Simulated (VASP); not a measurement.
# Ni2Au (Fd-3m) in VASP: single point with PBE

Aim: the single point of Ni2Au with PBE.

Program: VASP 6.6.1. These are calculated values, not measurements. Logs are shortened: lines on timing, memory, paths and dates and some standing lists are left out, and cuts for length are marked.

**1. The cell of the first run**

The structure is cubic, space group Fd-3m (No. 227). Conventional cell: a = 6.483 Å, b = 6.483 Å, c = 6.483 Å, α = 90.00°, β = 90.00°, γ = 90.00°. Ni (site symmetry -3m) has 6 Ni at 2.29 Å and 6 Au at 2.69 Å within 3.0 Å. Within 3.5 Å of Au (site symmetry -43m) lie 12 Ni at 2.69 Å and 4 Au at 2.81 Å.

**2. Single point, PBE**

File INCAR:

```
ALGO = Normal
EDIFF = 1E-6
ENCUT = 600
GGA = PE
GGA_COMPAT = F
ISIF = 2
ISMEAR = 0
LASPH = T
LCHARG = T
LELF = T
LREAL = F
LVHAR = T
LWAVE = F
NBANDS = 40
NELM = 120
PREC = Accurate
SIGMA = 0.0509
```

File KPOINTS:

```
k-points
0
Gamma
  9 9 9
```

File POSCAR:

```
Ni2Au
1.0
    0.0000000000      3.2413340000      3.2413340000
    3.2413340000      0.0000000000      3.2413340000
    3.2413340000      3.2413340000      0.0000000000
Ni Au
4 2
Direct
    0.6250000000      0.6250000000      0.6250000000
    0.1250000000      0.6250000000      0.6250000000
    0.6250000000      0.6250000000      0.1250000000
    0.6250000000      0.1250000000      0.6250000000
    0.0000000000      0.0000000000      0.0000000000
    0.2500000000      0.2500000000      0.2500000000
```

Potentials or basis: VASP PAW PBE potentials, release 64 (Ni, Au).

Run with:

```sh
cat potpaw_PBE.64/Ni/POTCAR potpaw_PBE.64/Au/POTCAR > POTCAR
mpirun -np 1 vasp_std > vasp.out
```

OUTCAR:

```text
EDIFF = 1E-6
   ENCUT = 600
   GGA = PE
   ISIF = 2
   ISMEAR = 0
   LASPH = T
   LREAL = F
   NELM = 120
   PREC = Accurate

 ion  position               nearest neighbor table
   1  0.625  0.625  0.625-   2 2.29   3 2.29   4 2.29   3 2.29   4 2.29   2 2.29   6 2.69   5 2.69
                             6 2.69   5 2.69   6 2.69   5 2.69
   2  0.125  0.625  0.625-   1 2.29   3 2.29   4 2.29   1 2.29   3 2.29   4 2.29   6 2.69   5 2.69
                             5 2.69   6 2.69   5 2.69   6 2.69
   3  0.625  0.625  0.125-   1 2.29   1 2.29   2 2.29   4 2.29   4 2.29   2 2.29   6 2.69   5 2.69
                             6 2.69   5 2.69   6 2.69   5 2.69
   4  0.625  0.125  0.625-   1 2.29   3 2.29   1 2.29   2 2.29   3 2.29   2 2.29   6 2.69   5 2.69
                             6 2.69   5 2.69   6 2.69   5 2.69
   5  0.000  0.000  0.000-   1 2.69   1 2.69   1 2.69   2 2.69   3 2.69   4 2.69   4 2.69   2 2.69
                             4 2.69   2 2.69   3 2.69   3 2.69   6 2.81   6 2.81   6 2.81   6 2.81
   6  0.250  0.250  0.250-   2 2.69   3 2.69   4 2.69   1 2.69   1 2.69   1 2.69   2 2.69   2 2.69
                             4 2.69   4 2.69   3 2.69   3 2.69   5 2.81   5 2.81   5 2.81   5 2.81

  LATTYP: Found a face centered cubic cell.
 ALAT       =     6.4826680000

  Lattice vectors:

 A1 = (   0.0000000000,   3.2413340000,   3.2413340000)
 A2 = (   3.2413340000,   0.0000000000,   3.2413340000)
 A3 = (   3.2413340000,   3.2413340000,   0.0000000000)

Analysis of symmetry for initial positions (statically):
=====================================================================
 Subroutine PRICEL returns:
 Original cell was already a primitive cell.

 Routine SETGRP: Setting up the symmetry group for a
 face centered cubic supercell.

 Subroutine GETGRP returns: Found 48 space group operations
 (whereof 24 operations were pure point group operations)
 out of a pool of 48 trial point group operations.

The static configuration has the point symmetry T_d .
 The point group associated with its full space group is O_h .

Analysis of symmetry for dynamics (positions and initial velocities):
=====================================================================
 Subroutine PRICEL returns:
 Original cell was already a primitive cell.

 Routine SETGRP: Setting up the symmetry group for a
 face centered cubic supercell.

 Subroutine GETGRP returns: Found 48 space group operations
 (whereof 24 operations were pure point group operations)
 out of a pool of 48 trial point group operations.

The dynamic configuration has the point symmetry T_d .
 The point group associated with its full space group is O_h .

 Subroutine INISYM returns: Found 48 space group operations
 (whereof 24 operations are pure point group operations),
 and found     1 'primitive' translations

----------------------------------------------------------------------------------------

                                     Primitive cell

  volume of cell :      68.1085

  direct lattice vectors                    reciprocal lattice vectors
     0.000000000  3.241334000  3.241334000    -0.154257475  0.154257475  0.154257475
     3.241334000  0.000000000  3.241334000     0.154257475 -0.154257475  0.154257475
     3.241334000  3.241334000  0.000000000     0.154257475  0.154257475 -0.154257475

  length of vectors
     4.583938503  4.583938503  4.583938503     0.267181785  0.267181785  0.267181785

  position of ions in fractional coordinates (direct lattice)
     0.625000000  0.625000000  0.625000000
     0.125000000  0.625000000  0.625000000
     0.625000000  0.625000000  0.125000000
     0.625000000  0.125000000  0.625000000
     0.000000000  0.000000000  0.000000000
     0.250000000  0.250000000  0.250000000

  ion indices of the primitive-cell ions
   primitive index   ion index
                 1           1
                 2           2
                 3           3
                 4           4
                 5           5
                 6           6

----------------------------------------------------------------------------------------

 KPOINTS: k-points

Automatic generation of k-mesh.
 Grid dimensions read from file:
 generate k-points for:    9    9    9

 Generating k-lattice:

  Cartesian coordinates                     Fractional coordinates (reciprocal lattice)
    -0.017139719  0.017139719  0.017139719     0.111111111  0.000000000  0.000000000
     0.017139719 -0.017139719  0.017139719     0.000000000  0.111111111  0.000000000
     0.017139719  0.017139719 -0.017139719     0.000000000  0.000000000  0.111111111

  Length of vectors
     0.029686865  0.029686865  0.029686865

  Shift w.r.t. Gamma in fractional coordinates (k-lattice)
     0.000000000  0.000000000  0.000000000

 Subroutine IBZKPT returns following result:
 ===========================================

 Found     35 irreducible k-points:

 Following reciprocal coordinates:
            Coordinates               Weight
  0.000000  0.000000  0.000000      1.000000
  0.111111  0.000000  0.000000      8.000000
  0.222222  0.000000  0.000000      8.000000
  0.333333  0.000000  0.000000      8.000000
  0.444444  0.000000  0.000000      8.000000
  0.111111  0.111111  0.000000      6.000000
[... 16 lines left out ...]
 -0.333333  0.333333  0.000000     12.000000
  0.444444  0.444444  0.000000      6.000000
 [... further k-points ...]
   k-points           NKPTS =     35   k-points in BZ     NKDIM =     35   number of bands    NBANDS=     40
   number of dos      NEDOS =    301   number of ions     NIONS =      6
   total plane-waves  NPLWV =  64000
   dimension x,y,z NGX =    40 NGY =   40 NGZ =   40
   dimension x,y,z NGXF=    80 NGYF=   80 NGZF=   80
   ions per type =               4   2
   NGX,Y,Z   is equivalent  to a cutoff of  14.51, 14.51, 14.51 a.u.
   NGXF,Y,Z  is equivalent  to a cutoff of  29.01, 29.01, 29.01 a.u.
 SYSTEM =  unknown system
   PREC   = accura    normal or accurate (medium, high low for compatibility)
   ISTART =      0    job   : 0-new  1-cont  2-samecut
   ICHARG =      2    charge: 1-file 2-atom 10-const
   ISPIN  =      1    spin polarized calculation?
   LNONCOLLINEAR =      F non collinear calculations
   LSORBIT =      F    spin-orbit coupling
   LASPH  =      T    aspherical Exc in radial PAW
   ENCUT  =  600.0 eV  44.10 Ry    6.64 a.u.   9.16  9.16  9.16*2*pi/ulx,y,z
   NELM   =    120;   NELMIN=  2; NELMDL= -5     # of ELM steps
   EDIFF  = 0.1E-05   stopping-criterion for ELM
   LREAL  =      F    real-space projection
   EDIFFG = 0.1E-04   stopping-criterion for IOM
   NSW    =      0    number of steps for IOM
   IBRION =     -1    ionic relax: 0-MD 1-quasi-New 2-CG
   NFREE  =      0    steps in history (QN), initial steepest desc. (CG)
   ISIF   =      2    stress and relaxation
   ISYM   =      2    0-nonsym 1-usesym 2-fastsym
   POTIM  = 0.5000    time-step for ionic-motion
   TEBEG  =    0.0;   TEEND  =   0.0 temperature during run
   PSTRESS=    0.0 pullay stress
   NELECT =      62.0000    total number of electrons
   NUPDOWN=      -1.0000    fix difference up-down
   EMIN   =  10.00;   EMAX   =-10.00  energy-range for DOS
   EFERMI =   0.00;   METHOD = LEGACY
   ISMEAR =     0;   SIGMA  =   0.05  broadening in eV -4-tet -1-fermi 0-gaus
   EFERMI_NEDOS =   21; number of points for ismear=-14 and -15
   IALGO  =     38    algorithm
   IMIX   =      4    mixing-type and parameters
     AMIX     =   0.40;   BMIX     =  1.00
     AMIX_MAG =   1.60;   BMIX_MAG =  1.00
  volume/ion in A,a.u.               =      11.35        76.60
  Fermi-wavevector in a.u.,A,eV,Ry     =   1.586615  2.998268 34.250596  2.517348
  Thomas-Fermi vector in A             =   2.685899
   LORBIT       =      0    0 simple, 1 ext, 2 COOP (PROOUT), +10 PAW based schemes
   GGA     = PE    functional components
   LHFCALC =     F    Hartree Fock is set to
   AEXX    =    0.0000 exact exchange contribution
   IVDW    =     0    specifies the selected vdW correction
   LEPSILON=     F    determine dielectric tensor
   LRPA    =     F    only Hartree local field effects (RPA)
 non-spin polarized calculation
 Gauss-broadening in eV      SIGMA  =   0.05
  energy-cutoff  :      600.00
  volume of cell :       68.11
 maximum number of plane-waves:      2301
 NGX is ok and might be reduce to    40

 number of electron      62.0000000 magnetization

 Free energy of the ion-electron system (eV)
  ---------------------------------------------------
  ext. energy  EPLUGINS =         0.00000000
  ---------------------------------------------------
  free energy    TOTEN  =       -26.75384228 eV

  energy without entropy =      -26.74238089  energy(sigma->0) =      -26.74811159

 E-fermi :  11.5405     XC(G=0): -13.8111

 val. band max:       11.5369217631   @ k =   0.2222   0.0000   0.0000
 cond. band min:      11.5494134347   @ k =  -0.1111   0.1111   0.0000
 fundamental gap:      0.0124916717
 Fermi energy:        11.5404783980

 k-point     1 :       0.0000    0.0000    0.0000
  band No.  band energies     occupation
      1       0.9655      2.00000
      2       5.1413      2.00000
      3       5.1413      2.00000
      4       5.1413      2.00000
      5       5.3650      2.00000
      6       5.3650      2.00000
[... 32 lines left out ...]
     39      18.7087      0.00000
     40      18.7087      0.00000

 k-point     2 :       0.1111    0.0000    0.0000
  band No.  band energies     occupation
      1       1.1229      2.00000
      2       5.0017      2.00000
      3       5.0017      2.00000
      4       5.1763      2.00000
      5       5.5611      2.00000
      6       5.5611      2.00000
[... 935 lines left out ...]
     39      19.9259      0.00000
     40      21.4458      0.00000

 k-point    24 :       0.4444    0.4444    0.0000
  band No.  band energies     occupation
      1       3.8536      2.00000
      2       4.2500      2.00000
      3       4.6239      2.00000
      4       5.0666      2.00000
      5       5.4678      2.00000
      6       5.4678      2.00000
[... 32 lines left out ...]
     39      23.0791      0.00000
     40      23.3137      0.00000

 [... further k-points ...]

------------------------ aborting loop because EDIFF is reached ----------------------------------------

  FORCE on cell =-STRESS in cart. coord.  units (eV):
  Direction    XX          YY          ZZ          XY          YZ          ZX
  --------------------------------------------------------------------------------------
  -------------------------------------------------------------------------------------
  Total       15.0938212     15.0938212     15.0938212      0.0000000      0.0000000      0.0000000
  in kB      355.0654657    355.0654657    355.0654657      0.0000000      0.0000000      0.0000000
  external PRESSURE =     355.0654657 kB  Pullay stress =       0.0000000 kB

 VOLUME and BASIS-vectors are now :
 -----------------------------------------------------------------------------
  energy-cutoff  :      600.00
  volume of cell :       68.11
      direct lattice vectors                 reciprocal lattice vectors
     0.000000000  3.241334000  3.241334000    -0.154257475  0.154257475  0.154257475
     3.241334000  0.000000000  3.241334000     0.154257475 -0.154257475  0.154257475
     3.241334000  3.241334000  0.000000000     0.154257475  0.154257475 -0.154257475

 POSITION                                       TOTAL-FORCE (eV/Angst)
 -----------------------------------------------------------------------------------
      4.05167      4.05167      4.05167        -0.000000      0.000000      0.000000
      4.05167      2.43100      2.43100        -0.000000      0.000000      0.000000
      2.43100      2.43100      4.05167        -0.000000      0.000000      0.000000
      2.43100      4.05167      2.43100        -0.000000      0.000000      0.000000
      0.00000      0.00000      0.00000         0.000000      0.000000      0.000000
      1.62067      1.62067      1.62067        -0.000000     -0.000000     -0.000000
 -----------------------------------------------------------------------------------
    total drift:                                0.000000      0.000000      0.000000

  FREE ENERGIE OF THE ION-ELECTRON SYSTEM (eV)
  ---------------------------------------------------
  free  energy   TOTEN  =       -26.7538422826 eV

  energy  without entropy=      -26.7423808943  energy(sigma->0) =      -26.74811159
```

It took 3 min on 1 thread of Intel Xeon (Emerald Rapids), shared host; peak memory 0.3 GiB.

Results:

| Property | Result |
| --- | --- |
| Free energy | -26.7538 eV |
| Pressure | 35.5 GPa |
| Band gap on the k mesh | zero (bands 31 and 32 overlap by 0.88 eV) |

Levels at points of the mesh, in eV from the Fermi level:
| k point | band 29 | band 30 | band 31 | band 32 | band 33 | band 34 |
| --- | --- | --- | --- | --- | --- | --- |
| (0.00, 0.00, 0.00) | 0.30 | 0.44 | 0.44 | 0.44 | 3.68 | 3.68 |

Caveat: the cell stands under pressure; spin-orbit coupling is left out, which moves the levels of the heavy elements.
